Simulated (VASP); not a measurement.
Here is a VASP 6.6.1 calculation.

Contents of INCAR:

```
PREC     = Accurate       # precision mode
ENCUT    = 520            # plane-wave cutoff, eV
EDIFF    = 1E-7           # SCF threshold, eV
ISMEAR   = 0              # smearing method
SIGMA    = 0.01           # smearing width, eV
LREAL    = Auto         
LASPH    = True           # aspherical terms in the spheres
NELM     = 120            # most SCF steps
ALGO     = Normal         # electronic algorithm
ISIF     = 2              # what is computed and relaxed
LWAVE    = False          # write WAVECAR
LCHARG   = False          # write CHGCAR
GGA      = PE             # functional
IBRION   = 2              # ionic algorithm
NSW      = 100            # ionic steps
EDIFFG   = -0.03          # ionic threshold
NELECT   = 130.0        
GGA_COMPAT= False        
NELMIN   = 4
```

Contents of KPOINTS:

```
Automatic mesh
0
Gamma
  1 1 1
  0.25 0.25 0.25
```

Contents of POSCAR:

```
Al16SeN15
1.0
    6.2595139100      0.0000000600      0.0000000000
   -3.1297570100      5.4208980300      0.0000000000
    0.0000000000      0.0000000000     10.0348065900
Al N Se
16 15 1
Direct
    0.3333333300      0.1666666700      0.2496176900
    0.1666666700      0.3333333300      0.4996176900
    0.3333333300      0.1666666700      0.7496176900
    0.1666666700      0.3333333300      0.9996176900
    0.3333333300      0.6666666700      0.2496176900
    0.1666666700      0.8333333300      0.4996176900
    0.3333333300      0.6666666700      0.7496176900
    0.1666666700      0.8333333300      0.9996176900
    0.8333333300      0.1666666700      0.2496176900
    0.6666666700      0.3333333300      0.4996176900
    0.8333333300      0.1666666700      0.7496176900
    0.6666666700      0.3333333300      0.9996176900
    0.8333333300      0.6666666700      0.2496176900
    0.6666666700      0.8333333300      0.4996176900
    0.8333333300      0.6666666700      0.7496176900
    0.6666666700      0.8333333300      0.9996176900
    0.3333333300      0.1666666700      0.4403823100
    0.1666666700      0.3333333300      0.1903823100
    0.3333333300      0.1666666700      0.9403823100
    0.1666666700      0.3333333300      0.6903823100
    0.3333333300      0.6666666700      0.4403823100
    0.1666666700      0.8333333300      0.1903823100
    0.3333333300      0.6666666700      0.9403823100
    0.1666666700      0.8333333300      0.6903823100
    0.8333333300      0.1666666700      0.4403823100
    0.6666666700      0.3333333300      0.1903823100
    0.8333333300      0.1666666700      0.9403823100
    0.6666666700      0.3333333300      0.6903823100
    0.6666666700      0.8333333300      0.1903823100
    0.8333333300      0.6666666700      0.9403823100
    0.6666666700      0.8333333300      0.6903823100
    0.8333333300      0.6666666700      0.4403823100
```

Potentials or basis: VASP PAW PBE potentials, release 64 (Al, N, Se).

The run is started by

```bash
$ cat potpaw_PBE.64/Al/POTCAR potpaw_PBE.64/N/POTCAR potpaw_PBE.64/Se/POTCAR > POTCAR
$ mpirun -np 1 vasp_std > vasp.out
```

Question: What does it give for the energy gained by relaxing?

Answer: 305.3 meV/atom.

Step by step:
```csv
step,energy change (eV),largest force (eV/Å),pressure (GPa)
1,0.0000,12.0738,19.90
2,-6.6964,5.8004,18.73
3,-8.1250,3.2590,16.49
4,-8.1817,3.4266,16.72
5,-9.1886,2.1359,16.79
6,-9.4550,0.9850,16.51
7,-9.6567,0.7395,16.15
8,-9.6587,0.7225,16.17
9,-9.7371,0.3605,16.06
10,-9.7434,0.4424,16.03
11,-9.7611,0.1948,16.08
12,-9.7614,0.1909,16.08
13,-9.7667,0.0806,16.06
14,-9.7669,0.0782,16.05
15,-9.7684,0.0509,16.05
16,-9.7685,0.0475,16.05
17,-9.7689,0.0231,16.05
```

Caveat: the k points lie up to 1.16 Å⁻¹ apart, too coarse for converged energies, forces and pressures; the cell carries a net charge on a neutralising background, which shifts energy and pressure; the cell is charged against a uniform background, so pressure and absolute levels hang on convention.

Timing: the PBE relaxation behind this (32 atoms in its input) took 30 min of wall time on one MPI rank of Intel Xeon 8259CL. The host was shared with other jobs, which can slow a run.
